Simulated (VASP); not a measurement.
# Cu in VASP: further runs

Runs on Cu. Level: PBE. Tasks: single point.

Everything below comes from runs of VASP 6.6.1. Logs are shortened: lines on timing, memory, paths and dates and some standing lists are left out, and cuts for length are marked.

## 1. The cell of the first run

The structure is orthorhombic, space group Immm (No. 71). Conventional cell: a = 2.515 Å, b = 2.565 Å, c = 3.677 Å, α = 90.00°, β = 90.00°, γ = 90.00°. Within 3.3 Å of Cu (site symmetry mmm) lie 12 Cu at 2.52 to 2.57 Å.

## 2. Single point, PBE (uniaxial strain along a: -2.0 %, then relaxed in part)

Contents of INCAR:

```
PREC = Accurate
ENCUT = 520
EDIFF = 1E-6
ISMEAR = 0
SIGMA = 0.1
LREAL = False
LASPH = True
NELM = 100
ALGO = Fast
ISIF = 2
LWAVE = False
LCHARG = False
GGA = PE
NBANDS = 18
```

Contents of KPOINTS:

```
Automatic mesh
0
Gamma
  20 20 14
```

Contents of POSCAR:

```
Cu
1.0
    1.7786033772      1.7786033772      0.0000000000
   -1.8135368572      1.8135368572      0.0000000000
    0.0000000000      0.0000000000      3.6767728843
Cu
2
Direct
    0.0000000000      0.0000000000      0.0000000000
    0.5000000000      0.5000000000      0.5000000000
```

Potentials or basis: VASP PAW PBE potentials, release 64 (Cu).

Run with:

```sh
> cat potpaw_PBE.64/Cu/POTCAR > POTCAR
> mpirun -np 1 vasp_std > vasp.out
```

OUTCAR:

```text
PREC = Accurate
   ENCUT = 520
   EDIFF = 1E-6
   ISMEAR = 0
   LREAL = False
   LASPH = True
   NELM = 100
   ISIF = 2
   GGA = PE

 ion  position               nearest neighbor table
   1  0.000  0.000  0.000-   2 2.57   2 2.57   2 2.57   2 2.57   2 2.57   2 2.57   2 2.57   2 2.57

   2  0.500  0.500  0.500-   1 2.57   1 2.57   1 2.57   1 2.57   1 2.57   1 2.57   1 2.57   1 2.57

  LATTYP: Found a simple orthorhombic cell.
 ALAT       =     2.5153250181
 B/A-ratio  =     1.0196409612
 C/A-ratio  =     1.4617486241

  Lattice vectors:

 A1 = (   1.7786033772,   1.7786033772,   0.0000000000)
 A2 = (  -1.8135368572,   1.8135368572,   0.0000000000)
 A3 = (   0.0000000000,   0.0000000000,   3.6767728843)

Analysis of symmetry for initial positions (statically):
=====================================================================
 Subroutine PRICEL returns following result:

  LATTYP: Found a body centered orthorhombic cell.
 ALAT       =     2.5153250181
 B/A-ratio  =     1.0196409612
 C/A-ratio  =     1.4617486241

  Lattice vectors:

 A1 = (   0.0174667400,  -1.7960701172,  -1.8383864422)
 A2 = (  -0.0174667400,   1.7960701172,  -1.8383864422)
 A3 = (   1.7960701172,  -0.0174667400,   1.8383864422)

   2 primitive cells build up your supercell.

 Routine SETGRP: Setting up the symmetry group for a
 simple orthorhombic supercell.

 Subroutine GETGRP returns: Found  8 space group operations
 (whereof  8 operations were pure point group operations)
 out of a pool of  8 trial point group operations.

The static configuration has the point symmetry D_2h.

Analysis of symmetry for dynamics (positions and initial velocities):
=====================================================================
 Subroutine PRICEL returns following result:

  LATTYP: Found a body centered orthorhombic cell.
 ALAT       =     2.5153250181
 B/A-ratio  =     1.0196409612
 C/A-ratio  =     1.4617486241

  Lattice vectors:

 A1 = (   0.0174667400,  -1.7960701172,  -1.8383864422)
 A2 = (  -0.0174667400,   1.7960701172,  -1.8383864422)
 A3 = (   1.7960701172,  -0.0174667400,   1.8383864422)

   2 primitive cells build up your supercell.

[... 92 lines left out ...]
   ions per type =               2
   NGX,Y,Z   is equivalent  to a cutoff of  13.22, 12.96, 12.66 a.u.
   NGXF,Y,Z  is equivalent  to a cutoff of  26.44, 25.93, 25.32 a.u.
 SYSTEM =  unknown system
   PREC   = accura    normal or accurate (medium, high low for compatibility)
   ISTART =      0    job   : 0-new  1-cont  2-samecut
   ICHARG =      2    charge: 1-file 2-atom 10-const
   ISPIN  =      1    spin polarized calculation?
   LNONCOLLINEAR =      F non collinear calculations
   LSORBIT =      F    spin-orbit coupling
   LASPH  =      T    aspherical Exc in radial PAW
   ENCUT  =  520.0 eV  38.22 Ry    6.18 a.u.   4.68  4.77  6.84*2*pi/ulx,y,z
   NELM   =    100;   NELMIN=  2; NELMDL= -5     # of ELM steps
   EDIFF  = 0.1E-05   stopping-criterion for ELM
   LREAL  =      F    real-space projection
   EDIFFG = 0.1E-04   stopping-criterion for IOM
   NSW    =      0    number of steps for IOM
   IBRION =     -1    ionic relax: 0-MD 1-quasi-New 2-CG
   NFREE  =      0    steps in history (QN), initial steepest desc. (CG)
   ISIF   =      2    stress and relaxation
   ISYM   =      2    0-nonsym 1-usesym 2-fastsym
   POTIM  = 0.5000    time-step for ionic-motion
   TEBEG  =    0.0;   TEEND  =   0.0 temperature during run
   PSTRESS=    0.0 pullay stress
   NELECT =      22.0000    total number of electrons
   NUPDOWN=      -1.0000    fix difference up-down
   EMIN   =  10.00;   EMAX   =-10.00  energy-range for DOS
   EFERMI =   0.00;   METHOD = LEGACY
   ISMEAR =     0;   SIGMA  =   0.10  broadening in eV -4-tet -1-fermi 0-gaus
   EFERMI_NEDOS =   21; number of points for ismear=-14 and -15
   IALGO  =     68    algorithm
   IMIX   =      4    mixing-type and parameters
     AMIX     =   0.40;   BMIX     =  1.00
     AMIX_MAG =   1.60;   BMIX_MAG =  1.00
  volume/ion in A,a.u.               =      11.86        80.03
  Fermi-wavevector in a.u.,A,eV,Ry     =   1.596547  3.017036 34.680725  2.548961
  Thomas-Fermi vector in A             =   2.694292
   LORBIT       =      0    0 simple, 1 ext, 2 COOP (PROOUT), +10 PAW based schemes
   GGA     = PE    functional components
   LHFCALC =     F    Hartree Fock is set to
   AEXX    =    0.0000 exact exchange contribution
   IVDW    =     0    specifies the selected vdW correction
   LEPSILON=     F    determine dielectric tensor
   LRPA    =     F    only Hartree local field effects (RPA)
 non-spin polarized calculation
 RMM-DIIS sequential band-by-band and
 Gauss-broadening in eV      SIGMA  =   0.10
  energy-cutoff  :      520.00
  volume of cell :       23.72
 maximum number of plane-waves:       673
 NGX is ok and might be reduce to    20

 number of electron      21.9999994 magnetization

 Free energy of the ion-electron system (eV)
  ---------------------------------------------------
  ext. energy  EPLUGINS =         0.00000000
  ---------------------------------------------------
  free energy    TOTEN  =        -7.45111451 eV

  energy without entropy =       -7.44764422  energy(sigma->0) =       -7.44937936

 E-fermi :   7.5354     XC(G=0): -12.7017

 val. band max:        7.5339379211   @ k =   0.3500   0.4500   0.0714
 cond. band min:       7.5409346379   @ k =   0.3000   0.4000   0.2857
 fundamental gap:      0.0069967169
 Fermi energy:         7.5354180597

 k-point     1 :       0.0000    0.0000    0.0000
  band No.  band energies     occupation
      1      -1.7855      2.00000
      2       2.6563      2.00000
      3       3.1401      2.00000
      4       4.4386      2.00000
      5       4.5061      2.00000
      6       4.6081      2.00000
[... 481 lines left out ...]
      5       4.5041      2.00000
      6       4.6517      2.00000
[... 10 lines left out ...]
     17      28.5468      0.00000
     18      29.7339      0.00000

 [... further k-points ...]
[... 5 lines left out ...]
  --------------------------------------------------------------------------------------
  -------------------------------------------------------------------------------------
  Total        0.4244652      0.4244652      0.1555524      0.2723839      0.0000000      0.0000000
  in kB       28.6714994     28.6714994     10.5071536     18.3988118      0.0000000      0.0000000
  external PRESSURE =      22.6167175 kB  Pullay stress =       0.0000000 kB

 VOLUME and BASIS-vectors are now :
 -----------------------------------------------------------------------------
  energy-cutoff  :      520.00
  volume of cell :       23.72
      direct lattice vectors                 reciprocal lattice vectors
     1.778603377  1.778603377  0.000000000     0.281119448  0.281119448  0.000000000
    -1.813536857  1.813536857  0.000000000    -0.275704350  0.275704350  0.000000000
     0.000000000  0.000000000  3.676772884     0.000000000  0.000000000  0.271977637

 POSITION                                       TOTAL-FORCE (eV/Angst)
 -----------------------------------------------------------------------------------
      0.00000      0.00000      0.00000         0.000000      0.000000      0.000000
     -0.01747      1.79607      1.83839        -0.000000     -0.000000     -0.000000
 -----------------------------------------------------------------------------------
    total drift:                               -0.000000      0.000000      0.000000

  FREE ENERGIE OF THE ION-ELECTRON SYSTEM (eV)
  ---------------------------------------------------
  free  energy   TOTEN  =        -7.4511145075 eV

  energy  without entropy=       -7.4476442216  energy(sigma->0) =       -7.44937936
```

OSZICAR:

```text
N       E                     dE             d eps       ncg     rms          rms(c)
DAV:   1     0.122155543849E+03    0.12216E+03   -0.10676E+04 38464   0.218E+03
DAV:   2    -0.298270093105E+01   -0.12514E+03   -0.11860E+03 34932   0.287E+02
DAV:   3    -0.918435442036E+01   -0.62017E+01   -0.59852E+01 38876   0.872E+01
DAV:   4    -0.925393987084E+01   -0.69585E-01   -0.69534E-01 40614   0.981E+00
DAV:   5    -0.925489288160E+01   -0.95301E-03   -0.95298E-03 42216   0.980E-01    0.109E+01
RMM:   6    -0.813655602151E+01    0.11183E+01   -0.10741E+01 40625   0.578E+01    0.621E+00
RMM:   7    -0.747218202605E+01    0.66437E+00   -0.19122E+00 40237   0.254E+01    0.143E+00
RMM:   8    -0.745375156625E+01    0.18430E-01   -0.56507E-02 41495   0.218E+00    0.414E-01
RMM:   9    -0.745081077462E+01    0.29408E-02   -0.15247E-02 42129   0.230E+00    0.438E-02
RMM:  10    -0.745109383292E+01   -0.28306E-03   -0.24504E-03 44675   0.493E-01    0.197E-02
RMM:  11    -0.745112415740E+01   -0.30324E-04   -0.24283E-04 42884   0.246E-01    0.419E-02
RMM:  12    -0.745111019752E+01    0.13960E-04   -0.11146E-04 44813   0.156E-01    0.858E-03
RMM:  13    -0.745111414630E+01   -0.39488E-05   -0.36068E-05 40268   0.531E-02    0.550E-03
RMM:  14    -0.745111450746E+01   -0.36116E-06   -0.34163E-06 29035   0.232E-02
   1 F= -.74511145E+01 E0= -.74493794E+01  d E =-.347029E-02
```

stdout:

```text
POSCAR found type information on POSCAR Cu
 POSCAR found :  1 types and       2 ions
 scaLAPACK will be used
 LDA part: xc-table for (Slater+PW92), standard interpolation
 POSCAR, INCAR and KPOINTS ok, starting setup
 FFT: planning ... GRIDC
 FFT: planning ... GRID_SOFT
 FFT: planning ... GRID
 WAVECAR not read
 entering main loop
WARNING in EDDRMM: call to ZHEGV failed, returncode =   6  3     17
WARNING in EDDRMM: call to ZHEGV failed, returncode =   8  4     16
WARNING in EDDRMM: call to ZHEGV failed, returncode =   8  4     18
```

Wall time 4.4 min (1 thread of Intel Xeon Platinum 8375C at 2.90GHz (Ice Lake), shared host); peak memory 0.42 GiB.

What came out:

| Item | Value |
| --- | --- |
| Free energy | -7.4511 eV |
| Pressure | 2.3 GPa |
| Band gap on the k mesh | zero (bands 11 and 12 overlap by 8.03 eV) |

Stress tensor (GPa, compression positive):
```
2.87 1.84 0.00
1.84 2.87 0.00
0.00 0.00 1.05
```

Levels at points of the mesh, in eV from the Fermi level:
| k point | band 8 | band 9 | band 10 | band 11 | band 12 | band 13 | band 14 | band 15 |
| --- | --- | --- | --- | --- | --- | --- | --- | --- |
| (0.00, 0.00, 0.00) | -2.14 | -1.65 | -1.50 | -1.50 | 1.18 | 6.68 | 12.96 | 13.89 |
| (0.50, 0.00, 0.00) | -2.56 | -2.20 | -2.20 | -0.15 | -0.15 | 9.59 | 9.59 | 10.67 |
| (0.00, 0.50, 0.00) | -2.46 | -2.16 | -2.16 | -0.34 | -0.34 | 9.35 | 9.35 | 10.46 |
| (0.50, 0.50, 0.00) | -1.53 | -1.45 | -1.45 | 1.67 | 1.67 | 7.29 | 7.29 | 12.85 |
| (0.00, 0.00, 0.50) | -2.36 | -2.30 | -2.30 | -1.90 | -1.90 | 16.85 | 16.85 | 17.67 |
| (0.50, 0.00, 0.50) | -1.67 | -1.59 | -1.59 | -0.90 | -0.90 | 3.87 | 3.87 | 20.83 |
| (0.00, 0.50, 0.50) | -1.65 | -1.64 | -1.64 | -1.08 | -1.08 | 3.60 | 3.60 | 20.72 |
| (0.50, 0.50, 0.50) | -2.25 | -1.45 | -1.45 | 6.13 | 6.13 | 6.28 | 6.28 | 8.42 |

Caveat: the cell differs from its parent crystal (uniaxial strain along a: -2.0 %, then relaxed in part).

## 3. Single point, PBE

Contents of INCAR:

```
ALGO     = Fast           # electronic algorithm
EDIFF    = 1E-7           # SCF threshold, eV
ENCUT    = 520            # plane-wave cutoff, eV
GGA      = PE             # functional
ISIF     = 2              # what is computed and relaxed
ISMEAR   = 0              # smearing method
LASPH    = T              # aspherical terms in the spheres
LCHARG   = F              # write CHGCAR
LREAL    = F              # projectors in reciprocal space
LWAVE    = F              # write WAVECAR
NBANDS   = 18             # bands
NELM     = 60             # most SCF steps
PREC     = Accurate       # precision mode
SIGMA    = 0.1            # smearing width, eV
```

Contents of KPOINTS:

```
k-points
0
Gamma
  20 20 14
```

Contents of POSCAR:

```
Cu
1.0
    1.7786033772      1.7786033772      0.0000000000
   -1.8135368375      1.8135368375      0.0000000000
    0.0000000000      0.0000000000      3.6767729287
Cu
2
Direct
    0.0000000000      0.0000000000      0.0000000000
    0.5000000000      0.5000000000      0.5000000000
```

Potentials or basis: VASP PAW PBE potentials, release 64 (Cu).

Run with:

```sh
> cat potpaw_PBE.64/Cu/POTCAR > POTCAR
> mpirun -np 1 vasp_std > vasp.out
```

It took 5.3 min on 1 thread of Intel Xeon Platinum 8375C at 2.90GHz (Ice Lake), shared host; peak memory 0.42 GiB.

Results (log left out):

```yaml
Free_energy: -7.4511 eV
Pressure: 2.2 GPa
Band_gap_on_the_k_mesh: zero (bands 11 and 12 overlap by 8.03 eV)
```

Stress tensor (GPa, compression positive):
```
2.80 1.84 0.00
1.84 2.80 0.00
0.00 0.00 0.98
```

Levels at points of the mesh, in eV from the Fermi level:
```tsv
k point	band 9	band 10	band 11	band 12	band 13	band 14
(0.00, 0.00, 0.00)	-1.65	-1.50	-1.50	1.18	6.68	12.96
(0.50, 0.00, 0.00)	-2.20	-2.20	-0.15	-0.15	9.59	9.59
(0.00, 0.50, 0.00)	-2.16	-2.16	-0.34	-0.34	9.35	9.35
(0.50, 0.50, 0.00)	-1.45	-1.45	1.67	1.67	7.29	7.29
(0.00, 0.00, 0.50)	-2.30	-2.30	-1.90	-1.90	16.85	16.85
(0.50, 0.00, 0.50)	-1.59	-1.59	-0.90	-0.90	3.87	3.87
(0.00, 0.50, 0.50)	-1.64	-1.64	-1.08	-1.08	3.60	3.60
(0.50, 0.50, 0.50)	-1.45	-1.45	6.13	6.13	6.28	6.28
```

[end of part 1 of 3]
